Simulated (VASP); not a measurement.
# Ba2Cr2S3 (a cell with a defect) in VASP: single point with PBE+U

Aim: the single point of Ba2Cr2S3 (a cell with a defect) with PBE+U.

Program: VASP 6.6.1. These are calculated values, not measurements. Logs are shortened: lines on timing, memory, paths and dates and some standing lists are left out, and cuts for length are marked.

## Step 1: The cell of the first run

The cell holds a defect, 7 atoms: a = 4.251 Å, b = 4.793 Å, c = 9.406 Å, α = 90.05°, β = 90.07°, γ = 89.98°.

## Step 2: Single point, PBE+U, collinear spin, ferromagnetic start

File INCAR:

```
ALGO = Fast
EDIFF = 1E-7
ENCUT = 520
GGA = PE
ISIF = 2
ISMEAR = -1
ISPIN = 2
ISYM = 0
LASPH = T
LCHARG = F
LDAU = T
LDAUJ = 0 0 0
LDAUL = -1 2 -1
LDAUPRINT = 1
LDAUTYPE = 2
LDAUU = 0 5.88 0
LMAXMIX = 4
LORBIT = 11
LREAL = F
LWAVE = F
MAGMOM = 0 0 3 3 0 0 0
NBANDS = 44
NELM = 150
PREC = Accurate
SIGMA = 0.1
```

File KPOINTS:

```
Automatic mesh
0
Gamma
  4 4 2
  0.5 0 0
```

File POSCAR:

```
Ba2Cr2S3
1.0
    4.2510600000      0.0006250000     -0.0024670000
    0.0007030000      4.7931790000     -0.0019050000
   -0.0054680000     -0.0037530000      9.4061030000
Ba Cr S
2 2 3
Direct
    0.2346570000      0.7406630000      0.3170890000
    0.7330500000      0.2182850000      0.6693170000
    0.7608710000      0.2521030000      0.0883680000
    0.2479910000      0.7359030000      0.8713020000
    0.8002640000      0.7800530000      0.0610630000
    0.7165390000      0.2524140000      0.3456360000
    0.2599740000      0.6895720000      0.6725350000
```

Potentials or basis: VASP PAW PBE potentials, release 64 (Ba_sv, Cr_pv, S).

Run with:

```
$ cat potpaw_PBE.64/Ba_sv/POTCAR potpaw_PBE.64/Cr_pv/POTCAR potpaw_PBE.64/S/POTCAR > POTCAR
$ mpirun -np 1 vasp_std > vasp.out
```

OUTCAR:

```text
EDIFF = 1E-7
   ENCUT = 520
   GGA = PE
   ISIF = 2
   ISMEAR = -1
   ISPIN = 2
   ISYM = 0
   LASPH = T
   LORBIT = 11
   LREAL = F
   NELM = 150
   PREC = Accurate

 ion  position               nearest neighbor table
   1  0.235  0.741  0.317-   5 3.04   6 3.12   6 3.21   6 3.23   6 3.31   7 3.35   5 3.41   3 3.76
                             3 3.83   3 3.89   3 3.96   2 4.55   2 4.56   2 4.66   2 4.67
   2  0.733  0.218  0.669-   7 3.02   6 3.05   7 3.18   7 3.24   7 3.38   4 3.64   4 3.71   4 3.74
                             4 3.81   3 3.95   1 4.55   1 4.56   1 4.66   1 4.67
   3  0.761  0.252  0.088-   5 2.28   6 2.43   5 2.55   1 3.76   1 3.83   1 3.89   2 3.95   1 3.96

   4  0.248  0.736  0.871-   7 1.88   5 2.62   5 2.96   2 3.64   2 3.71   2 3.74   2 3.81
   5  0.800  0.780  0.061-   3 2.28   3 2.55   4 2.62   4 2.96   1 3.04   1 3.41
   6  0.717  0.252  0.346-   3 2.43   2 3.05   1 3.12   1 3.21   1 3.23   1 3.31
   7  0.260  0.690  0.673-   4 1.88   2 3.02   2 3.18   2 3.24   1 3.35   2 3.38

IMPORTANT INFORMATION: All symmetrisations will be switched off!
NOSYMM: (Re-)initialisation of all symmetry stuff for point group C_1.

----------------------------------------------------------------------------------------

                                     Primitive cell

  volume of cell :     191.6595

  direct lattice vectors                    reciprocal lattice vectors
     4.251060000  0.000625000 -0.002467000     0.235235532 -0.000034447  0.000136734
     0.000703000  4.793179000 -0.001905000    -0.000030625  0.208629843  0.000083225
    -0.005468000 -0.003753000  9.406103000     0.000061691  0.000042244  0.106314007

  length of vectors
     4.251060762  4.793179430  9.406105338     0.235235574  0.208629861  0.106314033

  position of ions in fractional coordinates (direct lattice)
     0.234657000  0.740663000  0.317089000
     0.733050000  0.218285000  0.669317000
     0.760871000  0.252103000  0.088368000
     0.247991000  0.735903000  0.871302000
     0.800264000  0.780053000  0.061063000
     0.716539000  0.252414000  0.345636000
     0.259974000  0.689572000  0.672535000

  ion indices of the primitive-cell ions
   primitive index   ion index
                 1           1
                 2           2
                 3           3
                 4           4
                 5           5
                 6           6
                 7           7

----------------------------------------------------------------------------------------

 KPOINTS: Automatic mesh

Automatic generation of k-mesh.
 Grid dimensions read from file:
 generate k-points for:    4    4    2

 Generating k-lattice:

  Cartesian coordinates                     Fractional coordinates (reciprocal lattice)
     0.058808883 -0.000008612  0.000034184     0.250000000 -0.000000000  0.000000000
    -0.000007656  0.052157461  0.000020806     0.000000000  0.250000000  0.000000000
     0.000030845  0.000021122  0.053157003     0.000000000 -0.000000000  0.500000000

  Length of vectors
     0.058808893  0.052157465  0.053157016

  Shift w.r.t. Gamma in fractional coordinates (k-lattice)
     0.500000000  0.000000000  0.000000000

 Subroutine IBZKPT returns following result:
 ===========================================

 Found     16 irreducible k-points:

 Following reciprocal coordinates:
            Coordinates               Weight
  0.125000  0.000000  0.000000      2.000000
  0.375000 -0.000000  0.000000      2.000000
[... 101 lines left out ...]
  o =  0.6925  v =  0.0304 -0.0741  0.6065 -0.0049  0.7910  0.0000  0.0000  0.0000  0.0000  0.0000      0.0000  0.0000  0.0000  0.0000  0.0000  0.0000  0.0000  0.0000  0.0000  0.0000
  o =  0.8674  v = -0.0130 -0.0055  0.7814 -0.1703 -0.6002  0.0000  0.0000  0.0000  0.0000  0.0000      0.0000  0.0000  0.0000  0.0000  0.0000  0.0000  0.0000  0.0000  0.0000  0.0000
  o =  0.8954  v = -0.1403  0.0449  0.1400  0.9748 -0.0917  0.0000  0.0000  0.0000  0.0000  0.0000      0.0000  0.0000  0.0000  0.0000  0.0000  0.0000  0.0000  0.0000  0.0000  0.0000
  o =  0.9009  v = -0.9764  0.1535 -0.0043 -0.1419  0.0544  0.0000  0.0000  0.0000  0.0000  0.0000      0.0000  0.0000  0.0000  0.0000  0.0000  0.0000  0.0000  0.0000  0.0000  0.0000
  o =  0.9043  v =  0.1609  0.9843  0.0443 -0.0237  0.0519  0.0000  0.0000  0.0000  0.0000  0.0000      0.0000  0.0000  0.0000  0.0000  0.0000  0.0000  0.0000  0.0000  0.0000  0.0000

atom =   4  type =  2  l = 2

 onsite density matrix

spin component  1

  0.8811  0.0006  0.0012  0.0015  0.0015
  0.0006  0.8896 -0.0229  0.0034 -0.0140
  0.0012 -0.0229  0.8041  0.0113 -0.0338
  0.0015  0.0034  0.0113  0.8980  0.0090
  0.0015 -0.0140 -0.0338  0.0090  0.8709

spin component  2

  0.0027 -0.0020 -0.0000  0.0060 -0.0002
 -0.0020  0.0410  0.0123 -0.0009 -0.0048
 -0.0000  0.0123  0.1021 -0.0031 -0.0041
  0.0060 -0.0009 -0.0031  0.0532 -0.0035
 -0.0002 -0.0048 -0.0041 -0.0035  0.0054

 occupancies and eigenvectors

  o =  0.0019  v =  0.0000  0.0000  0.0000  0.0000  0.0000  0.9919  0.0497 -0.0099 -0.1161 -0.0066      0.0000  0.0000  0.0000  0.0000  0.0000  0.0000  0.0000  0.0000  0.0000  0.0000
  o =  0.0044  v =  0.0000  0.0000  0.0000  0.0000  0.0000  0.0094  0.1239  0.0283  0.0747  0.9890      0.0000  0.0000  0.0000  0.0000  0.0000  0.0000  0.0000  0.0000  0.0000  0.0000
  o =  0.0392  v =  0.0000  0.0000  0.0000  0.0000  0.0000 -0.0500  0.9721 -0.1968  0.0124 -0.1166      0.0000  0.0000  0.0000  0.0000  0.0000  0.0000  0.0000  0.0000  0.0000  0.0000
  o =  0.0540  v =  0.0000  0.0000  0.0000  0.0000  0.0000  0.1160 -0.0041  0.0581  0.9886 -0.0769      0.0000  0.0000  0.0000  0.0000  0.0000  0.0000  0.0000  0.0000  0.0000  0.0000
  o =  0.1049  v =  0.0000  0.0000  0.0000  0.0000  0.0000 -0.0072  0.1927  0.9783 -0.0595 -0.0476      0.0000  0.0000  0.0000  0.0000  0.0000  0.0000  0.0000  0.0000  0.0000  0.0000
  o =  0.7815  v = -0.0159  0.2410  0.8826 -0.1224  0.3843  0.0000  0.0000  0.0000  0.0000  0.0000      0.0000  0.0000  0.0000  0.0000  0.0000  0.0000  0.0000  0.0000  0.0000  0.0000
  o =  0.8808  v =  0.9664 -0.0674  0.1220 -0.0433 -0.2117  0.0000  0.0000  0.0000  0.0000  0.0000      0.0000  0.0000  0.0000  0.0000  0.0000  0.0000  0.0000  0.0000  0.0000  0.0000
  o =  0.8832  v = -0.2376 -0.2527  0.4424  0.2259 -0.7956  0.0000  0.0000  0.0000  0.0000  0.0000      0.0000  0.0000  0.0000  0.0000  0.0000  0.0000  0.0000  0.0000  0.0000  0.0000
  o =  0.8971  v =  0.0303  0.9122 -0.0917  0.2967 -0.2656  0.0000  0.0000  0.0000  0.0000  0.0000      0.0000  0.0000  0.0000  0.0000  0.0000  0.0000  0.0000  0.0000  0.0000  0.0000
  o =  0.9011  v = -0.0921  0.2035 -0.0442 -0.9187 -0.3226  0.0000  0.0000  0.0000  0.0000  0.0000      0.0000  0.0000  0.0000  0.0000  0.0000  0.0000  0.0000  0.0000  0.0000  0.0000

 number of electron      62.0000009 magnetization       9.9229651

 Free energy of the ion-electron system (eV)
  ---------------------------------------------------
  ext. energy  EPLUGINS =         0.00000000
  ---------------------------------------------------
  free energy    TOTEN  =       -34.91444289 eV

  energy without entropy =      -34.88420440  energy(sigma->0) =      -34.89932364

 E-fermi :   4.2160     XC(G=0):  -8.9762

 val. band max:        4.1893374681   @ k =   0.3750   0.2500   0.5000
 cond. band min:       4.2169512400   @ k =  -0.3750   0.2500   0.5000
 fundamental gap:      0.0276137720
 Fermi energy:         4.2159990410

 spin component 1

 k-point     1 :       0.1250    0.0000    0.0000
  band No.  band energies     occupation
      1     -39.1036      1.00000
      2     -38.9656      1.00000
      3     -38.8921      1.00000
      4     -38.8448      1.00000
      5     -38.8071      1.00000
      6     -38.6514      1.00000
[... 725 lines left out ...]
     42       7.9230      0.00000
     43       8.2011      0.00000
 Fermi energy:         4.2159990410

 spin component 2

 k-point     1 :       0.1250    0.0000    0.0000
  band No.  band energies     occupation
      1     -35.2271      1.00000
      2     -34.9996      1.00000
      3     -34.7658      1.00000
      4     -34.7408      1.00000
      5     -34.7154      1.00000
      6     -34.5555      1.00000
[... 725 lines left out ...]
     42       9.6974      0.00000
     43      10.2287      0.00000
 [bands above 43 left out]

------------------------ aborting loop because EDIFF is reached ----------------------------------------

  FORCE on cell =-STRESS in cart. coord.  units (eV):
  Direction    XX          YY          ZZ          XY          YZ          ZX
  --------------------------------------------------------------------------------------
  -------------------------------------------------------------------------------------
  Total        2.3935037      3.6345684     22.4842579     -0.7632105      3.4719245     -0.5321135
  in kB       20.0084892     30.3831671    187.9571076     -6.3800564     29.0235453     -4.4482016
  external PRESSURE =      79.4495879 kB  Pullay stress =       0.0000000 kB

 VOLUME and BASIS-vectors are now :
 -----------------------------------------------------------------------------
  energy-cutoff  :      520.00
  volume of cell :      191.66
      direct lattice vectors                 reciprocal lattice vectors
     4.251060000  0.000625000 -0.002467000     0.235235532 -0.000034447  0.000136734
     0.000703000  4.793179000 -0.001905000    -0.000030625  0.208629843  0.000083225
    -0.005468000 -0.003753000  9.406103000     0.000061691  0.000042244  0.106314007

 POSITION                                       TOTAL-FORCE (eV/Angst)
 -----------------------------------------------------------------------------------
      0.99633      3.54909      2.98058         0.202202      0.104899      0.275936
      3.11273      1.04423      6.29344         0.290487     -0.204965     -0.078276
      3.23420      1.20852      0.82884        -0.073722      1.386413     -0.451180
      1.04998      3.52420      8.19354        -0.324320      1.164563     10.954197
      3.40218      3.73920      0.57090        -0.283250     -1.559777     -0.989058
      3.04434      1.20902      3.24884         0.090704     -0.098087      0.864995
      1.10197      3.30288      6.32398         0.097900     -0.793045    -10.576614
 -----------------------------------------------------------------------------------
    total drift:                                0.000595      0.000035     -0.000236

  FREE ENERGIE OF THE ION-ELECTRON SYSTEM (eV)
  ---------------------------------------------------
  free  energy   TOTEN  =       -34.9144428874 eV

  energy  without entropy=      -34.8842043967  energy(sigma->0) =      -34.89932364

 total charge

# of ion       s       p       d       tot
------------------------------------------
    1        2.008   5.613   0.296   7.917
    2        2.012   5.603   0.317   7.932
    3        0.215   6.153   4.343  10.711
    4        0.305   6.235   4.516  11.056
    5        1.319   2.438   0.000   3.757
    6        1.322   2.443   0.000   3.765
    7        1.336   2.531   0.000   3.867
--------------------------------------------------
tot          8.517  31.016   9.473  49.006

 magnetization (x)

# of ion       s       p       d       tot
------------------------------------------
    1        0.001   0.002   0.028   0.031
    2        0.005   0.015   0.075   0.095
    3        0.054   0.041   4.134   4.230
    4        0.075   0.038   4.119   4.232
    5       -0.005  -0.053   0.000  -0.057
    6       -0.000  -0.020   0.000  -0.020
    7       -0.008  -0.052   0.000  -0.060
--------------------------------------------------
tot          0.122  -0.028   8.357   8.451
```

It took 4.7 min on 1 thread of AMD EPYC 9R45 (Zen 5), shared host; peak memory 0.43 GiB.

Results:

```yaml
Free_energy: -34.9144 eV
Pressure: 7.9 GPa
Largest_force: 11.021 eV/Å
Net_moment: 9.92 μB per cell
Site_moments: Ba +0.03, +0.10; Cr +4.23; S -0.06, -0.02 (each value once) μB
Valence_electrons_inside_the_program's_atomic_spheres: Ba 7.92, 7.93; Cr 10.71, 11.06; S 3.76, 3.77, 3.87
```

Forces in eV/Å, atoms in the order of the input:
```
Ba    0.202   0.105   0.276
Ba    0.290  -0.205  -0.078
Cr   -0.074   1.386  -0.451
Cr   -0.324   1.165  10.954
S    -0.283  -1.560  -0.989
S     0.091  -0.098   0.865
S     0.098  -0.793 -10.577
```

Levels at points of the mesh, in eV from the Fermi level:
Spin up:
```tsv
k point	band 34	band 35	band 36	band 37	band 38	band 39
(0.12, 0.00, 0.00)	-1.33	-0.94	-0.52	0.35	0.80	1.71
```
Spin down:
```
           k point  band 22  band 23  band 24  band 25  band 26  band 27  band 28  band 29  band 30  band 31
(0.12, 0.00, 0.00)    -3.25    -3.08    -2.69    -2.48    -2.34     0.01     0.80     1.21     2.09     2.38
```

Eigenvalues of the final occupation matrices:
```
    site  spin  trace               eigenvalues
site 3 d     1   4.26  0.69 0.87 0.90 0.90 0.90
site 3 d     2   0.11  0.01 0.01 0.01 0.02 0.06
site 4 d     1   4.34  0.78 0.88 0.88 0.90 0.90
site 4 d     2   0.20  0.00 0.00 0.04 0.05 0.10
```

Caveat: the k points lie up to 0.37 Å⁻¹ apart; spin-orbit coupling is left out, which moves the levels of the heavy elements; only a ferromagnetic start was run, and an antiferromagnetic order may lie lower in energy. The state reached can hang on the start; a lower one may exist.
